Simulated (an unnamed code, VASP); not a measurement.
# Two plane-wave programs on MoS2

```
Mo S
1.0
     3.27530    0.00000    0.00000
    -1.63765    2.83649    0.00000
     0.00000    0.00000   11.00720
Mo S
2 4
Cartesian
  1.6377 0.9455 2.7534
  0.0000 1.8910 8.2538
  0.0000 1.8910 4.1783
  1.6377 0.9455 9.6788
  0.0000 1.8910 1.3284
  1.6377 0.9455 6.8289
```

Alike in both runs: task single point; functional PBE; dispersion D3(BJ); k mesh 12 × 12 × 4; occupations gaussian, width 0.05 eV; no spin polarisation.

```csv
,VASP,unnamed code
version,VASP 6.6.1,unnamed code
potentials or method,"VASP PAW PBE potentials, release 64 (Mo_sv, S)","scalar-relativistic, plane waves, PAW"
plane-wave cutoff (eV),520,420
valence electrons in the cell,52,52
```

```tsv
	VASP	unnamed code	unnamed code less VASP
gap on the k mesh at the Fermi level (eV)	none	none	-
pressure (GPa)	4.4	4.6	+0.18
traceless stress, the component that is largest in VASP (GPa)	16.18	16.18	-0.001
rms of the force components (eV/Å)	0.828	0.836	+0.0084
```

Atom by atom the forces differ by 0.008 eV/Å (rms over components). A gap of «none» marks a metal or a gap that the smearing closes.

How long it took:

|  | VASP | unnamed code |
| --- | --- | --- |
| wall time | not given | 4.8 s |
| run on | 1 core | 4 threads |
| processor | Intel Xeon Platinum 8259CL (Skylake/Cascade Lake) | Arm Neoverse V1 |
| launch command | `mpirun -np 1 vasp_std > vasp.out` | `dft run input.yaml --threads 4 --pin off --max-ram 8192MiB --backend cpu --events-out ev --progress --plain --runs-dir out` |

Each run was timed once on a shared host, so it is rough. A run may also have computed things that aren't shown. The unnamed code was a development build.
